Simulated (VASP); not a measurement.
# W (P6_3/mmc) in VASP: notebook, part 2 of 3

VASP 6.6.1. Earlier steps stand in the parts before.

## Step 3: Single point, r2SCAN

POSCAR

```
W
1.0
    2.7641322193      0.0000000000      0.0000000000
   -1.3820661096      2.3938087213      0.0000000000
    0.0000000000      0.0000000000      9.8316156544
W
4
Direct
    0.0000000000      0.0000000000      0.0000000000
    0.3333333333      0.6666666667      0.2500000000
    0.0000000000      0.0000000000      0.5000000000
    0.6666666667      0.3333333333      0.7500000000
```

INCAR.step1

```
SYSTEM = W
ALGO     = Normal         ! electronic algorithm
EDIFF    = 1E-4           ! SCF threshold, eV
ENCUT    = 520            ! plane-wave cutoff, eV
GGA      = PE             ! functional
ISMEAR   = 0              ! smearing method
LASPH    = .TRUE.         ! aspherical terms in the spheres
LCHARG   = .FALSE.        ! write CHGCAR
LREAL    = .FALSE.        ! projectors in reciprocal space
LWAVE    = .TRUE.         ! write WAVECAR
NBANDS   = 36             ! bands
NELM     = 80             ! most SCF steps
PREC     = Accurate       ! precision mode
SIGMA    = 0.1            ! smearing width, eV
```

INCAR.step2

```
SYSTEM = W
ALGO     = Normal         ! electronic algorithm
EDIFF    = 1E-6           ! SCF threshold, eV
ENCUT    = 520            ! plane-wave cutoff, eV
ISIF     = 2              ! what is computed and relaxed
ISMEAR   = 0              ! smearing method
ISTART   = 1            
LASPH    = .TRUE.         ! aspherical terms in the spheres
LCHARG   = .FALSE.        ! write CHGCAR
LMIXTAU  = .TRUE.       
LREAL    = .FALSE.        ! projectors in reciprocal space
LWAVE    = .FALSE.        ! write WAVECAR
METAGGA  = R2SCAN         ! meta-GGA
NBANDS   = 36             ! bands
NELM     = 80             ! most SCF steps
PREC     = Accurate       ! precision mode
SIGMA    = 0.1            ! smearing width, eV
```

KPOINTS

```
k-points
0
G
  18 18 5
  0 0 0
```

Potentials or basis: VASP PAW PBE potentials, release 64 (W_sv).

Started as:

```console
$ cat potpaw_PBE.64/W_sv/POTCAR > POTCAR
$ cp INCAR.step1 INCAR
$ mpirun -np 1 vasp_std > vasp.out
$ cp INCAR.step2 INCAR
$ mpirun -np 1 vasp_std > vasp.out
```

OUTCAR:

```text
SYSTEM = W
   EDIFF = 1E-6
   ENCUT = 520
   ISIF = 2
   ISMEAR = 0
   ISTART = 1
   LASPH = .TRUE.
   LREAL = .FALSE.
   METAGGA = R2SCAN
   NELM = 80
   PREC = Accurate

 ion  position               nearest neighbor table
   1  0.000  0.000  0.000-   2 2.93   4 2.93   2 2.93   4 2.93   4 2.93   2 2.93
   2  0.333  0.667  0.250-   1 2.93   3 2.93   1 2.93   3 2.93   1 2.93   3 2.93
   3  0.000  0.000  0.500-   2 2.93   4 2.93   2 2.93   4 2.93   4 2.93   2 2.93
   4  0.667  0.333  0.750-   1 2.93   3 2.93   1 2.93   3 2.93   1 2.93   3 2.93

  LATTYP: Found a hexagonal cell.
 ALAT       =     2.7641322193
 C/A-ratio  =     3.5568543305

  Lattice vectors:

 A1 = (   2.7641322193,   0.0000000000,   0.0000000000)
 A2 = (  -1.3820661096,   2.3938087213,   0.0000000000)
 A3 = (   0.0000000000,   0.0000000000,   9.8316156544)

Analysis of symmetry for initial positions (statically):
=====================================================================
 Subroutine PRICEL returns:
 Original cell was already a primitive cell.

 Routine SETGRP: Setting up the symmetry group for a
 hexagonal supercell.

 Subroutine GETGRP returns: Found 24 space group operations
 (whereof 12 operations were pure point group operations)
 out of a pool of 24 trial point group operations.

The static configuration has the point symmetry D_3d.
 The point group associated with its full space group is D_6h.

Analysis of symmetry for dynamics (positions and initial velocities):
=====================================================================
 Subroutine PRICEL returns:
 Original cell was already a primitive cell.

 Routine SETGRP: Setting up the symmetry group for a
 hexagonal supercell.

[... 124 lines left out ...]
   ISMEAR =     0;   SIGMA  =   0.10  broadening in eV -4-tet -1-fermi 0-gaus
   EFERMI_NEDOS =   21; number of points for ismear=-14 and -15
   IALGO  =     38    algorithm
   IMIX   =      4    mixing-type and parameters
     AMIX     =   0.40;   BMIX     =  1.00
     AMIX_MAG =   1.60;   BMIX_MAG =  1.00
  volume/ion in A,a.u.               =      16.26       109.75
  Fermi-wavevector in a.u.,A,eV,Ry     =   1.557327  2.942921 32.997762  2.425267
  Thomas-Fermi vector in A             =   2.660993
   LORBIT       =      0    0 simple, 1 ext, 2 COOP (PROOUT), +10 PAW based schemes
   METAGGA = R2SCAN    functional components
   LHFCALC =     F    Hartree Fock is set to
   AEXX    =    0.0000 exact exchange contribution
   IVDW    =     0    specifies the selected vdW correction
   LEPSILON=     F    determine dielectric tensor
   LRPA    =     F    only Hartree local field effects (RPA)
 non-spin polarized calculation
 Gauss-broadening in eV      SIGMA  =   0.10
  energy-cutoff  :      520.00
  volume of cell :       65.05
 maximum number of plane-waves:      1770
 NGX is ok and might be reduce to    24

 number of electron      56.0000002 magnetization

 Free energy of the ion-electron system (eV)
  ---------------------------------------------------
  ext. energy  EPLUGINS =         0.00000000
  ---------------------------------------------------
  free energy    TOTEN  =      -203.22696602 eV

  energy without entropy =     -203.21115811  energy(sigma->0) =     -203.21906206

 E-fermi :  10.5916     XC(G=0): -14.7740

 val. band max:       10.5870148053   @ k =   0.3333   0.0556   0.4000
 cond. band min:      10.5925836292   @ k =   0.1111  -0.0000   0.0000
 fundamental gap:      0.0055688239
 Fermi energy:        10.5915892345

 k-point     1 :       0.0000    0.0000    0.0000
  band No.  band energies     occupation
      1     -65.1292      2.00000
      2     -65.0980      2.00000
      3     -65.0715      2.00000
      4     -65.0400      2.00000
      5     -29.2508      2.00000
      6     -28.7737      2.00000
[... 925 lines left out ...]
     35      15.4388      0.00000
     36      16.0337      0.00000

 [... further k-points ...]

------------------------ aborting loop because EDIFF is reached ----------------------------------------

  FORCE on cell =-STRESS in cart. coord.  units (eV):
  Direction    XX          YY          ZZ          XY          YZ          ZX
  --------------------------------------------------------------------------------------
  -------------------------------------------------------------------------------------
  Total        0.4546864      0.4546864      0.4469769      0.0000000     -0.0000000      0.0000000
  in kB       11.1982313     11.1982313     11.0083575      0.0000000     -0.0000000      0.0000000
  external PRESSURE =      11.1349400 kB  Pullay stress =       0.0000000 kB

 VOLUME and BASIS-vectors are now :
 -----------------------------------------------------------------------------
  energy-cutoff  :      520.00
  volume of cell :       65.05
      direct lattice vectors                 reciprocal lattice vectors
     2.764132219  0.000000000  0.000000000     0.361777195  0.208872161  0.000000000
    -1.382066110  2.393808721  0.000000000     0.000000000  0.417744321  0.000000000
     0.000000000  0.000000000  9.831615654     0.000000000  0.000000000  0.101712682

 POSITION                                       TOTAL-FORCE (eV/Angst)
 -----------------------------------------------------------------------------------
      0.00000      0.00000      0.00000        -0.000000      0.000000      0.000000
     -0.00000      1.59587      2.45790         0.000000      0.000000     -0.000000
      0.00000      0.00000      4.91581        -0.000000      0.000000      0.000000
      1.38207      0.79794      7.37371         0.000000      0.000000      0.000000
 -----------------------------------------------------------------------------------
    total drift:                               -0.000000      0.000000     -0.000000

  FREE ENERGIE OF THE ION-ELECTRON SYSTEM (eV)
  ---------------------------------------------------
  free  energy   TOTEN  =      -203.2269660182 eV

  energy  without entropy=     -203.2111581112  energy(sigma->0) =     -203.21906206
```

OUTCAR.step1:

```text
SYSTEM = W
   EDIFF = 1E-4
   ENCUT = 520
   GGA = PE
   ISMEAR = 0
[... 1168 lines left out ...]
      0.00000      0.00000      0.00000         0.000000      0.000000      0.000000
     -0.00000      1.59587      2.45790        -0.000000      0.000000     -0.000000
      0.00000      0.00000      4.91581         0.000000      0.000000      0.000000
      1.38207      0.79794      7.37371         0.000000      0.000000      0.000000
 -----------------------------------------------------------------------------------
    total drift:                               -0.000000      0.000000     -0.000000

  FREE ENERGIE OF THE ION-ELECTRON SYSTEM (eV)
  ---------------------------------------------------
  free  energy   TOTEN  =       -49.8886030843 eV

  energy  without entropy=      -49.8703187413  energy(sigma->0) =      -49.87946091
```

Wall time 13 min (1 thread of Intel Xeon 8481C, shared host); peak memory 0.34 GiB.

What came out:

```yaml
Free_energy: -203.2270 eV
Pressure: 1.1 GPa
Band_gap_on_the_k_mesh: zero (bands 28 and 29 overlap by 2.06 eV)
```

Levels at points of the mesh, in eV from the Fermi level:
```tsv
k point	band 26	band 27	band 28	band 29	band 30	band 31
(0.00, 0.00, 0.00)	-0.52	-0.43	-0.43	-0.16	-0.16	0.01
(0.50, 0.00, 0.00)	-0.57	-0.10	1.39	1.86	1.86	2.25
```

Caveat: the PAW data sets were made with another functional, which shifts forces and pressure a little; spin-orbit coupling is left out, which moves the levels of the heavy elements.

## Step 4: Relaxation of cell and atoms, r2SCAN

POSCAR

```
W
1.0
    2.7557021180      0.0000000000      0.0000000000
   -1.3778510590      2.3865080394      0.0000000000
    0.0000000000      0.0000000000      9.9192917882
W
4
Direct
    0.0000000000      0.0000000000      0.0000000000
    0.3333333333      0.6666666667      0.2500000000
    0.0000000000      0.0000000000      0.5000000000
    0.6666666667      0.3333333333      0.7500000000
```

INCAR.step1

```
  ALGO = Normal
  EDIFF = 1E-5
  EDIFFG = -0.005
  ENCUT = 550
  GGA = PE
  GGA_COMPAT = False
  IBRION = 2
  ISIF = 3
  ISMEAR = 0
  KPAR = 4
  LASPH = True
  LCHARG = False
  LREAL = False
  LWAVE = True
  NELM = 120
  NELMIN = 4
  NSW = 100
  PREC = Accurate
  SIGMA = 0.1
```

INCAR.step2

```
  ALGO = Normal
  EDIFF = 1E-7
  EDIFFG = -0.01
  ENCUT = 550
  GGA_COMPAT = False
  IBRION = 2
  ISIF = 3
  ISMEAR = 0
  ISTART = 1
  KPAR = 4
  LASPH = True
  LCHARG = False
  LMIXTAU = True
  LREAL = False
  LWAVE = False
  METAGGA = R2SCAN
  NELM = 120
  NELMIN = 4
  NSW = 65
  PREC = Accurate
  SIGMA = 0.1
```

KPOINTS

```
k-points
0
Gamma
  18 18 5
```

Started as:

```console
$ cat potpaw_PBE.64/W_sv/POTCAR > POTCAR
$ cp INCAR.step1 INCAR
$ mpirun -np 4 vasp_std > vasp.out
$ cp INCAR.step2 INCAR
$ mpirun -np 4 vasp_std > vasp.out
```

It took 62 min on 4 MPI ranks of Oxide Virtual Turin-like, shared host; peak memory 0.34 GiB.

The run converged. Its results:

| Property | Result |
| --- | --- |
| Free energy | -203.2278 eV |
| Relaxed volume | 16.32 Å³/atom |
| Relaxed cell | a = 2.767 Å, b = 2.767 Å, c = 9.848 Å, α = 90.00°, β = 90.00°, γ = 120.00° |
| Space group after relaxing (to 0.1 Å) | P6_3/mmc (No. 194) |
| Energy gained by relaxing | 1.8 meV/atom |
| Ionic steps | 5 |
| Pressure after relaxing | 0.0 GPa |
| Band gap on the k mesh | zero (bands 28 and 29 overlap by 2.04 eV) |

The path:
```tsv
step	energy change (eV)	largest force (eV/Å)	pressure (GPa)	volume (Å³)
1	0.0000	0.0000	0.82	65.23
2	0.0085	0.0000	-3.64	66.01
3	-0.0063	0.0000	-0.98	65.54
4	-0.0037	0.0000	1.93	64.84
5	-0.0073	0.0000	0.01	65.30
```

Final structure:
```
CELL_PARAMETERS angstrom
2.76704 0.00000 0.00000
-1.38352 2.39632 0.00000
0.00000 0.00000 9.84766
ATOMIC_POSITIONS crystal
W 0.00000 0.00000 0.00000
W 0.33333 0.66667 0.25000
W 0.00000 0.00000 0.50000
W 0.66667 0.33333 0.75000
```

Levels at points of the mesh, in eV from the Fermi level:
```tsv
k point	band 24	band 25	band 26	band 27	band 28	band 29	band 30	band 31	band 32	band 33
(0.00, 0.00, 0.00)	-0.57	-0.57	-0.54	-0.43	-0.43	-0.16	-0.16	0.01	0.01	2.47
(0.50, 0.00, 0.00)	-2.31	-1.29	-0.57	-0.09	1.37	1.85	1.85	2.23	4.55	4.97
```

Caveat: the PAW data sets were made with another functional, which shifts forces and pressure a little; spin-orbit coupling is left out, which moves the levels of the heavy elements.

(Continued in part 3 of 3.)
